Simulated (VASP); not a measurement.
# K16H (a cell with a defect) in VASP: single point with PBEsol

Aim: the single point of K16H (a cell with a defect) with PBEsol.

Program: VASP 6.6.1. These are calculated values, not measurements. Logs are shortened: lines on timing, memory, paths and dates and some standing lists are left out, and cuts for length are marked.

### Step 1. The cell of the first run

The cell holds a defect, 17 atoms: a = 10.460 Å, b = 10.460 Å, c = 10.460 Å, α = 90.00°, β = 90.00°, γ = 90.00°.

### Step 2. Single point, PBEsol

Contents of INCAR:

```
SYSTEM = K16H
PREC = Accurate
ENCUT = 400
EDIFF = 1E-6
ISMEAR = -1
SIGMA = 0.1
LREAL = .False.
LASPH = .True.
NELM = 120
ALGO = Normal
ISIF = 2
LWAVE = .False.
LCHARG = .True.
GGA = PS
LELF = .True.
LVHAR = .True.
NBANDS = 86
GGA_COMPAT = .False.
```

Contents of KPOINTS:

```
Automatic mesh
0
Gamma
  2 2 2
  0 0 0
```

Contents of POSCAR:

```
K16H
1.0
   10.4600000000      0.0000000000      0.0000000000
    0.0000000000     10.4600000000      0.0000000000
    0.0000000000      0.0000000000     10.4600000000
K H
16 1
Direct
    0.0317481836     -0.0283856597      0.0000065010
    0.4500353728     -0.0229543977      0.0000362333
    0.0097601338      0.5325301147      0.0001949331
    0.0050530593     -0.0022448375      0.5002020076
    0.2389991396      0.2654868069      0.2487472275
    0.5035053537      0.4968283939      0.0002642447
    0.4911943595      0.0154701721      0.5001090822
    0.7587368069      0.2383100382      0.2326177820
   -0.0161269598      0.5088879541      0.5000697897
    0.2547790631      0.7440976099      0.2468282027
    0.2391005736      0.2655791587      0.7515108987
    0.5114781071      0.4921266730      0.4999651052
    0.7386891013      0.7628301147      0.2470944551
    0.7586582218      0.2384336520      0.7676196941
    0.2549698853      0.7439471319      0.7531912046
    0.7386379541      0.7626775335      0.7531175908
    0.2346778203      0.8147308795      0.0001896750
```

Potentials or basis: VASP PAW PBE potentials, release 64 (K_sv, H).

Launch:

```console
$ cat potpaw_PBE.64/K_sv/POTCAR potpaw_PBE.64/H/POTCAR > POTCAR
$ mpirun -np 1 vasp_std > vasp.out
```

OUTCAR:

```text
SYSTEM = K16H
   PREC = Accurate
   ENCUT = 400
   EDIFF = 1E-6
   ISMEAR = -1
   LREAL = .False.
   LASPH = .True.
   NELM = 120
   ISIF = 2
   GGA = PS

 ion  position               nearest neighbor table
   1  0.032  0.972  0.000-
   2  0.450  0.977  0.000-
   3  0.010  0.533  0.000-
   4  0.005  0.998  0.500-
   5  0.239  0.265  0.249-
   6  0.504  0.497  0.000-
[... 9 lines left out ...]
  16  0.739  0.763  0.753-
  17  0.235  0.815  0.000-

  LATTYP: Found a simple cubic cell.
 ALAT       =    10.4600000000

  Lattice vectors:

 A1 = (  10.4600000000,   0.0000000000,   0.0000000000)
 A2 = (   0.0000000000,  10.4600000000,   0.0000000000)
 A3 = (   0.0000000000,   0.0000000000,  10.4600000000)

Analysis of symmetry for initial positions (statically):
=====================================================================
 Subroutine PRICEL returns:
 Original cell was already a primitive cell.

 Routine SETGRP: Setting up the symmetry group for a
 simple cubic supercell.

 Subroutine GETGRP returns: Found  1 space group operations
 (whereof  1 operations were pure point group operations)
 out of a pool of 48 trial point group operations.

The static configuration has the point symmetry C_1 .

Analysis of symmetry for dynamics (positions and initial velocities):
=====================================================================
 Subroutine PRICEL returns:
 Original cell was already a primitive cell.

 Routine SETGRP: Setting up the symmetry group for a
 simple cubic supercell.

 Subroutine GETGRP returns: Found  1 space group operations
 (whereof  1 operations were pure point group operations)
 out of a pool of 48 trial point group operations.

The dynamic configuration has the point symmetry C_1 .

 Subroutine INISYM returns: Found  1 space group operations
 (whereof  1 operations are pure point group operations),
 and found     1 'primitive' translations

----------------------------------------------------------------------------------------

                                     Primitive cell

  volume of cell :    1144.4453

  direct lattice vectors                    reciprocal lattice vectors
    10.460000000  0.000000000  0.000000000     0.095602294  0.000000000  0.000000000
     0.000000000 10.460000000  0.000000000     0.000000000  0.095602294  0.000000000
     0.000000000  0.000000000 10.460000000     0.000000000  0.000000000  0.095602294

  length of vectors
    10.460000000 10.460000000 10.460000000     0.095602294  0.095602294  0.095602294

  position of ions in fractional coordinates (direct lattice)
     0.031748184  0.971614340  0.000006501
     0.450035373  0.977045602  0.000036233
     0.009760134  0.532530115  0.000194933
     0.005053059  0.997755162  0.500202008
     0.238999140  0.265486807  0.248747227
     0.503505354  0.496828394  0.000264245
[... 9 lines left out ...]
     0.738637954  0.762677534  0.753117591
     0.234677820  0.814730879  0.000189675

  ion indices of the primitive-cell ions
   primitive index   ion index
                 1           1
                 2           2
                 3           3
                 4           4
                 5           5
                 6           6
[... 9 lines left out ...]
                16          16
                17          17

----------------------------------------------------------------------------------------

 KPOINTS: Automatic mesh

Automatic generation of k-mesh.
 Grid dimensions read from file:
 generate k-points for:    2    2    2

 Generating k-lattice:

  Cartesian coordinates                     Fractional coordinates (reciprocal lattice)
     0.047801147  0.000000000  0.000000000     0.500000000  0.000000000  0.000000000
     0.000000000  0.047801147  0.000000000     0.000000000  0.500000000  0.000000000
     0.000000000  0.000000000  0.047801147     0.000000000  0.000000000  0.500000000

  Length of vectors
     0.047801147  0.047801147  0.047801147

  Shift w.r.t. Gamma in fractional coordinates (k-lattice)
     0.000000000  0.000000000  0.000000000

 Subroutine IBZKPT returns following result:
 ===========================================

 Found      8 irreducible k-points:

 Following reciprocal coordinates:
            Coordinates               Weight
  0.000000  0.000000  0.000000      1.000000
  0.500000  0.000000  0.000000      1.000000
  0.000000  0.500000  0.000000      1.000000
  0.000000  0.000000  0.500000      1.000000
  0.500000  0.500000  0.000000      1.000000
  0.000000  0.500000  0.500000      1.000000
  0.500000  0.000000  0.500000      1.000000
  0.500000  0.500000  0.500000      1.000000
   k-points           NKPTS =      8   k-points in BZ     NKDIM =      8   number of bands    NBANDS=     86
   number of dos      NEDOS =    301   number of ions     NIONS =     17
   total plane-waves  NPLWV = 343000
   dimension x,y,z NGX =    70 NGY =   70 NGZ =   70
   dimension x,y,z NGXF=   140 NGYF=  140 NGZF=  140
   ions per type =              16   1
   NGX,Y,Z   is equivalent  to a cutoff of  11.13, 11.13, 11.13 a.u.
   NGXF,Y,Z  is equivalent  to a cutoff of  22.25, 22.25, 22.25 a.u.
 SYSTEM =  K16H
   PREC   = accura    normal or accurate (medium, high low for compatibility)
   ISTART =      0    job   : 0-new  1-cont  2-samecut
   ICHARG =      2    charge: 1-file 2-atom 10-const
   ISPIN  =      1    spin polarized calculation?
   LNONCOLLINEAR =      F non collinear calculations
   LSORBIT =      F    spin-orbit coupling
   LASPH  =      T    aspherical Exc in radial PAW
   ENCUT  =  400.0 eV  29.40 Ry    5.42 a.u.  17.06 17.06 17.06*2*pi/ulx,y,z
   NELM   =    120;   NELMIN=  2; NELMDL= -5     # of ELM steps
   EDIFF  = 0.1E-05   stopping-criterion for ELM
   LREAL  =      F    real-space projection
   EDIFFG = 0.1E-04   stopping-criterion for IOM
   NSW    =      0    number of steps for IOM
   IBRION =     -1    ionic relax: 0-MD 1-quasi-New 2-CG
   NFREE  =      0    steps in history (QN), initial steepest desc. (CG)
   ISIF   =      2    stress and relaxation
   ISYM   =      2    0-nonsym 1-usesym 2-fastsym
   POTIM  = 0.5000    time-step for ionic-motion
   TEBEG  =    0.0;   TEEND  =   0.0 temperature during run
   PSTRESS=    0.0 pullay stress
   NELECT =     145.0000    total number of electrons
   NUPDOWN=      -1.0000    fix difference up-down
   EMIN   =  10.00;   EMAX   =-10.00  energy-range for DOS
   EFERMI =   0.00;   METHOD = LEGACY
   ISMEAR =    -1;   SIGMA  =   0.10  broadening in eV -4-tet -1-fermi 0-gaus
   EFERMI_NEDOS =   21; number of points for ismear=-14 and -15
   IALGO  =     38    algorithm
   IMIX   =      4    mixing-type and parameters
     AMIX     =   0.40;   BMIX     =  1.00
     AMIX_MAG =   1.60;   BMIX_MAG =  1.00
  volume/ion in A,a.u.               =      67.32       454.30
  Fermi-wavevector in a.u.,A,eV,Ry     =   0.822241  1.553810  9.198631  0.676080
  Thomas-Fermi vector in A             =   1.933541
   LORBIT       =      0    0 simple, 1 ext, 2 COOP (PROOUT), +10 PAW based schemes
   GGA     = PS    functional components
   LHFCALC =     F    Hartree Fock is set to
   AEXX    =    0.0000 exact exchange contribution
   IVDW    =     0    specifies the selected vdW correction
   LEPSILON=     F    determine dielectric tensor
   LRPA    =     F    only Hartree local field effects (RPA)
 non-spin polarized calculation
  energy-cutoff  :      400.00
  volume of cell :     1144.45
 maximum number of plane-waves:     20840
 NGX is ok and might be reduce to    70
   NGX = 35   NGY = 35   NGZ = 35

 number of electron     145.0000004 magnetization

 Free energy of the ion-electron system (eV)
  ---------------------------------------------------
  ext. energy  EPLUGINS =         0.00000000
  ---------------------------------------------------
  free energy    TOTEN  =       -21.44552751 eV

  energy without entropy =      -20.93072770  energy(sigma->0) =      -21.18812761

 E-fermi :  -0.1911     XC(G=0):  -5.7722

 val. band max:       -0.3793626616   @ k =   0.5000   0.5000   0.5000
 cond. band min:      -0.1643366821   @ k =   0.0000   0.5000   0.5000
 fundamental gap:      0.2150259795
 Fermi energy:        -0.1911459671

 k-point     1 :       0.0000    0.0000    0.0000
  band No.  band energies     occupation
      1     -32.1401      2.00000
      2     -32.1324      2.00000
      3     -32.1261      2.00000
      4     -32.1258      2.00000
      5     -32.0889      2.00000
      6     -32.0878      2.00000
[... 76 lines left out ...]
     83       0.6082      0.00067
     84       1.0497      0.00001

 k-point     2 :       0.5000    0.0000    0.0000
  band No.  band energies     occupation
      1     -32.1401      2.00000
      2     -32.1324      2.00000
      3     -32.1261      2.00000
      4     -32.1258      2.00000
      5     -32.0888      2.00000
      6     -32.0878      2.00000
[... 511 lines left out ...]
     83       1.0860      0.00001
     84       1.1122      0.00000

 k-point     8 :       0.5000    0.5000    0.5000
  band No.  band energies     occupation
      1     -32.1401      2.00000
      2     -32.1324      2.00000
      3     -32.1261      2.00000
      4     -32.1259      2.00000
      5     -32.0887      2.00000
      6     -32.0879      2.00000
[... 76 lines left out ...]
     83       1.1812      0.00000
     84       1.1953      0.00000
 [bands above 84 left out]

------------------------ aborting loop because EDIFF is reached ----------------------------------------

  FORCE on cell =-STRESS in cart. coord.  units (eV):
  Direction    XX          YY          ZZ          XY          YZ          ZX
  --------------------------------------------------------------------------------------
  -------------------------------------------------------------------------------------
  Total       -0.5430183     -0.4752959     -0.6318153     -0.2410910     -0.0011451      0.0009654
  in kB       -0.7602037     -0.6653951     -0.8845159     -0.3375177     -0.0016030      0.0013516
  external PRESSURE =      -0.7700382 kB  Pullay stress =       0.0000000 kB

 VOLUME and BASIS-vectors are now :
 -----------------------------------------------------------------------------
  energy-cutoff  :      400.00
  volume of cell :     1144.45
      direct lattice vectors                 reciprocal lattice vectors
    10.460000000  0.000000000  0.000000000     0.095602294  0.000000000  0.000000000
     0.000000000 10.460000000  0.000000000     0.000000000  0.095602294  0.000000000
     0.000000000  0.000000000 10.460000000     0.000000000  0.000000000  0.095602294

 POSITION                                       TOTAL-FORCE (eV/Angst)
 -----------------------------------------------------------------------------------
      0.33209     10.16309      0.00007         0.004135      0.005987     -0.000096
      4.70737     10.21990      0.00038         0.002010      0.003843      0.000241
      0.10209      5.57026      0.00204        -0.021848     -0.027995     -0.000491
      0.05286     10.43652      5.23211        -0.000431      0.001044     -0.000004
      2.49993      2.77699      2.60190         0.002758      0.000320      0.002230
      5.26667      5.19683      0.00276        -0.001413      0.000369     -0.000236
[... 9 lines left out ...]
      7.72615      7.97761      7.87761         0.003427     -0.002328      0.000385
      2.45473      8.52208      0.00198         0.022066      0.023903     -0.002378
 -----------------------------------------------------------------------------------
    total drift:                               -0.000258      0.000843      0.000124

  FREE ENERGIE OF THE ION-ELECTRON SYSTEM (eV)
  ---------------------------------------------------
  free  energy   TOTEN  =       -21.4455275129 eV

  energy  without entropy=      -20.9307276984  energy(sigma->0) =      -21.18812761
```

It took 12 min on 1 thread of Intel Xeon Platinum 8375C at 2.90GHz (Ice Lake), shared host; peak memory 0.88 GiB.

Results:

* Free energy: -21.4455 eV
* Pressure: -0.1 GPa
* Largest force: 0.036 eV/Å
* Band gap on the k mesh: zero (an odd number of electrons rules out a gap without spin polarisation)

Forces in eV/Å, atoms in the order of the input:
```
K    0.004  0.006  0.000
K    0.002  0.004  0.000
K   -0.022 -0.028  0.000
K    0.000  0.001  0.000
K    0.003  0.000  0.002
K   -0.001  0.000  0.000
K   -0.001 -0.006  0.000
K   -0.006 -0.004  0.004
K   -0.001 -0.003  0.000
K   -0.001  0.004 -0.009
K    0.003  0.001 -0.002
K    0.000  0.004  0.000
K    0.003 -0.002  0.000
K   -0.006 -0.004 -0.004
K   -0.002  0.005  0.012
K    0.003 -0.002  0.000
H    0.022  0.024 -0.002
```

Caveat: the PAW data sets were made with another functional, which shifts forces and pressure a little.
